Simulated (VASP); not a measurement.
Wanted: the native input for a VASP 6.6.1 run.

```yaml
Task: single point
Functional: PBEsol
Potentials_or_basis: VASP PAW PBE potentials, release 64 (Cr_pv, Cu, O)
Cutoff: 600 eV
k_mesh: 11 × 11 × 11
Occupations: fermi-dirac, width 0.08 eV
Spin: no spin polarisation
Dipole_correction: no
Further_INCAR_settings: ALGO = Normal; EDIFF = 1e-06; NBANDS = 26
```

The structure of CrCuO2 lies in POSCAR:

```
CrCuO2
1.0
    1.4867000000      0.8583466452      5.7000000000
   -1.4867000000      0.8583466452      5.7000000000
    0.0000000000     -1.7166932904      5.7000000000
Cr Cu O
1 1 2
Direct
    0.5000000000      0.5000000000      0.5000000000
    0.0000000000      0.0000000000      0.0000000000
    0.1079200000      0.1079200000      0.1079200000
    0.8920800000      0.8920800000      0.8920800000
```

These files were run (other wordings do the same):

INCAR

```
SYSTEM = CrCuO2
ALGO = Normal ; EDIFF = 1E-6
ENCUT = 600 ; GGA = PS
GGA_COMPAT = .False. ; ISIF = 2
ISMEAR = -1 ; LASPH = .True.
LCHARG = .False. ; LREAL = .False.
LWAVE = .False. ; NBANDS = 26
NELM = 120 ; PREC = Accurate
SIGMA = 0.08
```

KPOINTS

```
k-points
0
Gamma
  11 11 11
  0 0 0
```

Potentials or basis: VASP PAW PBE potentials, release 64 (Cr_pv, Cu, O).

Run with:

```console
$ cat potpaw_PBE.64/Cr_pv/POTCAR potpaw_PBE.64/Cu/POTCAR potpaw_PBE.64/O/POTCAR > POTCAR
$ mpirun -np 1 vasp_std > vasp.out
```

It gave:

| Property | Result |
| --- | --- |
| Pressure | -11.0 GPa |
| Largest force | 0.262 eV/Å |
| Band gap on the k mesh | zero (an odd number of electrons rules out a gap without spin polarisation) |

Caveat: the stress differs along the axes, from -16 to -0 GPa; an empty level that is flat over the whole mesh can mark a ghost state of the potentials, or a narrow d or f band; the PAW data sets were made with another functional, which shifts forces and pressure a little; an odd number of electrons without spin polarisation forces a metal; a magnetic or distorted state may lie lower; the run has no spin polarisation; semilocal functionals often make such compounds metallic where correlation or magnetic order opens a gap, which also shifts bond lengths.

Wall time 18 min on 1 thread of Intel Xeon 8259CL, on a shared host, peak memory 0.47 GiB.
